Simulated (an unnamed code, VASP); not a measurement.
## AlGaN2: VASP beside the unnamed code

```
Al Ga N
1.0
     3.05452    0.00000    0.00000
     0.00000    3.05452    0.00000
     0.00000    0.00000    4.29719
Al Ga N
1 1 2
Cartesian
  1.5273 1.5273 2.1486
  0.0000 0.0000 0.0000
  1.5273 0.0000 3.1749
  0.0000 1.5273 1.1223
```

Alike in both runs: task single point; functional r2SCAN; k mesh 8 × 8 × 6; occupations gaussian, width 0.02 eV; no spin polarisation.

|  | VASP | unnamed code |
| --- | --- | --- |
| version | VASP 6.6.1 | unnamed code |
| potentials or method | VASP PAW PBE potentials, release 64 (Al, Ga_d, N) | scalar-relativistic, plane waves, PAW |
| plane-wave cutoff (eV) | 520 | 500 |
| valence electrons in the cell | 26 | 26 |

|  | VASP | unnamed code | unnamed code less VASP |
| --- | --- | --- | --- |
| gap on the k mesh at the Fermi level (eV) | 3.89 | 3.89 | +0.008 |
| least direct gap on the mesh (eV) | 4.03 | 4.02 | -0.007 |
| pressure (GPa) | 20.6 | 20.0 | -0.62 |
| rms of the force components (eV/Å) | 0.040 | 0.000 | -0.0399 |

VASP's potentials were made for PBE, not for r2SCAN. Atom by atom the forces differ by 0.040 eV/Å (rms over components).

Run times:

- unnamed code: 8.3 s of wall time on 1 thread of an Intel Xeon 6975P-C (Granite Rapids), started by `dft run input.yaml --threads 1 --pin off --max-ram 2560MiB --backend cpu --events-out ev --progress --plain --runs-dir out`.

Each time is that of a single run on a host shared with other jobs, which can slow it. A time includes anything else that the run computed. The unnamed code was a development build.
